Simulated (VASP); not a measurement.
# Fe3Co (P4/mmm) in VASP: further runs, part 2 of 2

VASP 6.6.1. The steps go on from the part before.

### Step 4. Single point, PBEsol, collinear spin, ferromagnetic start

The input, INCAR:

```
ALGO = Normal
EDIFF = 1E-6
ENCUT = 600
GGA = PS
GGA_COMPAT = False
ISIF = 2
ISMEAR = 1
ISPIN = 2
LASPH = True
LCHARG = False
LMAXMIX = 4
LORBIT = 11
LREAL = False
LWAVE = False
MAGMOM = 2.6 2.87 2.87 1.99
NBANDS = 28
NELM = 200
PREC = Accurate
SIGMA = 0.1
```

The input, KPOINTS:

```
k-points
0
Gamma
  10 10 14
```

The input, POSCAR:

```
Fe3Co
1.0
    4.0235794450      0.0000000000      0.0000000000
    0.0000000000      4.0235794450      0.0000000000
    0.0000000000      0.0000000000      2.8277051700
Fe Co
3 1
Direct
    0.5000000000      0.5000000000      0.0000000000
    0.5000000000      0.0000000000      0.5000000000
    0.0000000000      0.5000000000      0.5000000000
    0.0000000000      0.0000000000      0.0000000000
```

Started as:

```
$ cat potpaw_PBE.64/Fe/POTCAR potpaw_PBE.64/Co/POTCAR > POTCAR
$ mpirun -np 1 vasp_std > vasp.out
```

It took 14 min on 1 thread of Oxide Virtual Turin-like, shared host; peak memory 0.45 GiB.

The run converged. Its results:

* Free energy: -34.5290 eV
* Pressure: -8.0 GPa
* Net moment: 9.25 μB per cell
* Site moments: Fe +2.35, +2.58 (each value once); Co +1.73 μB
* Valence electrons inside the program's atomic spheres: Fe 7.27, 7.21 (each value once); Co 8.24

Stress tensor (GPa, compression positive):
```
-7.93  0.00  0.00
 0.00 -7.93  0.00
 0.00  0.00 -8.04
```

Levels at points of the mesh, in eV from the Fermi level:
Spin up:
```csv
k point,band 19,band 20,band 21,band 22,band 23,band 24
"(0.00, 0.00, 0.00)",-0.30,0.08,0.08,0.16,0.16,6.70
"(0.50, 0.00, 0.00)",-1.28,-1.17,-0.42,0.05,4.67,4.68
"(0.50, 0.50, 0.00)",-1.36,-1.36,-0.32,-0.14,-0.14,-0.13
"(0.00, 0.00, 0.50)",-1.20,-1.16,-0.07,-0.07,8.13,8.16
"(0.50, 0.00, 0.50)",-0.93,-0.71,1.68,1.82,1.99,2.07
"(0.50, 0.50, 0.50)",-0.04,0.10,0.18,0.21,0.21,0.31
```
Spin down:
```tsv
k point	band 9	band 10	band 11	band 12	band 13	band 14	band 15	band 16
(0.00, 0.00, 0.00)	-0.53	-0.53	0.35	0.35	0.83	0.91	1.23	1.57
(0.50, 0.00, 0.00)	-0.95	-0.69	-0.67	0.03	0.34	0.68	0.70	0.74
(0.50, 0.50, 0.00)	-0.86	-0.62	-0.62	0.01	0.01	0.04	0.06	0.10
(0.00, 0.00, 0.50)	-1.21	-0.85	-0.32	-0.32	0.01	0.01	0.52	0.97
(0.50, 0.00, 0.50)	-1.64	-1.33	-1.29	-1.18	0.65	0.89	0.95	1.32
(0.50, 0.50, 0.50)	0.25	0.41	0.41	0.56	0.71	0.72	1.26	1.26
```

Caveat: the cell stands under tension; the PAW data sets were made with another functional, which shifts forces and pressure a little.

### Step 5. Single point, PBEsol, collinear spin, ferromagnetic start

The input, INCAR:

```
  PREC = Accurate
  ENCUT = 600
  EDIFF = 1E-6
  ISMEAR = 0
  SIGMA = 0.01
  LREAL = False
  LASPH = True
  NELM = 200
  ALGO = Normal
  ISIF = 2
  LWAVE = False
  LCHARG = False
  ISPIN = 2
  MAGMOM = 2.6 2.87 2.87 1.99
  LORBIT = 11
  LMAXMIX = 4
  GGA = PS
  NBANDS = 28
  GGA_COMPAT = False
```

The input, KPOINTS:

```
Automatic mesh
0
Gamma
  10 10 14
```

POSCAR is that of step 4.

Started as:

```
$ cat potpaw_PBE.64/Fe/POTCAR potpaw_PBE.64/Co/POTCAR > POTCAR
$ mpirun -np 1 vasp_std > vasp.out
```

Wall time 8.4 min (1 thread of Oxide Virtual Turin-like, shared host); peak memory 0.45 GiB.

Results (log left out):

```
Free energy                                           : -34.5290 eV
Pressure                                              : -7.9 GPa
Net moment                                            : 9.27 μB per cell
Site moments                                          : Fe +2.36, +2.58 (each value once); Co +1.73 μB
Valence electrons inside the program's atomic spheres : Fe 7.27, 7.21 (each value once); Co 8.24
```

Levels at points of the mesh, in eV from the Fermi level:
Spin up:
| k point | band 18 | band 19 | band 20 | band 21 | band 22 | band 23 | band 24 | band 25 |
| --- | --- | --- | --- | --- | --- | --- | --- | --- |
| (0.00, 0.00, 0.00) | -0.45 | -0.30 | 0.08 | 0.08 | 0.16 | 0.16 | 6.70 | 6.81 |
| (0.50, 0.00, 0.00) | -1.41 | -1.29 | -1.17 | -0.42 | 0.04 | 4.67 | 4.68 | 7.14 |
| (0.50, 0.50, 0.00) | -1.48 | -1.37 | -1.37 | -0.32 | -0.14 | -0.14 | -0.14 | 16.37 |
| (0.00, 0.00, 0.50) | -1.21 | -1.20 | -1.16 | -0.07 | -0.07 | 8.13 | 8.16 | 8.17 |
| (0.50, 0.00, 0.50) | -1.09 | -0.93 | -0.71 | 1.68 | 1.82 | 1.99 | 2.07 | 10.43 |
| (0.50, 0.50, 0.50) | -0.04 | -0.04 | 0.11 | 0.17 | 0.21 | 0.21 | 0.31 | 6.55 |
Spin down:
```
           k point  band 10  band 11  band 12  band 13  band 14  band 15
(0.00, 0.00, 0.00)    -0.53     0.35     0.35     0.83     0.91     1.24
(0.50, 0.00, 0.00)    -0.68    -0.67     0.04     0.34     0.69     0.71
(0.50, 0.50, 0.00)    -0.62    -0.62     0.02     0.02     0.05     0.06
(0.00, 0.00, 0.50)    -0.84    -0.32    -0.32     0.01     0.01     0.52
(0.50, 0.00, 0.50)    -1.33    -1.28    -1.18     0.66     0.89     0.96
(0.50, 0.50, 0.50)     0.41     0.41     0.57     0.71     0.73     1.26
```

Caveat: the cell stands under tension; the PAW data sets were made with another functional, which shifts forces and pressure a little.

### Step 6. Overview

```csv
k mesh,smearing,gap on the mesh (eV),pressure (GPa),moment (μB)
8 × 8 × 12,gaussian 0.1 eV,none,-8.0,9.23
"8 × 8 × 12, shifted",gaussian 0.1 eV,none,-7.7,9.31
10 × 10 × 14,methfessel-paxton 0.1 eV,none,-8.0,9.25
10 × 10 × 14,gaussian 0.01 eV,none,-7.9,9.27
```

Alike in all rows: task single point; level PBEsol; potentials or basis VASP PAW PBE potentials, release 64 (Fe, Co); spin collinear, ferromagnetic start; cell as given; cutoff (eV) 600.

Caveats: the cell stands under tension; the PAW data sets were made with another functional, which shifts forces and pressure a little.

Absolute energies hang on the potentials; compare differences alone.
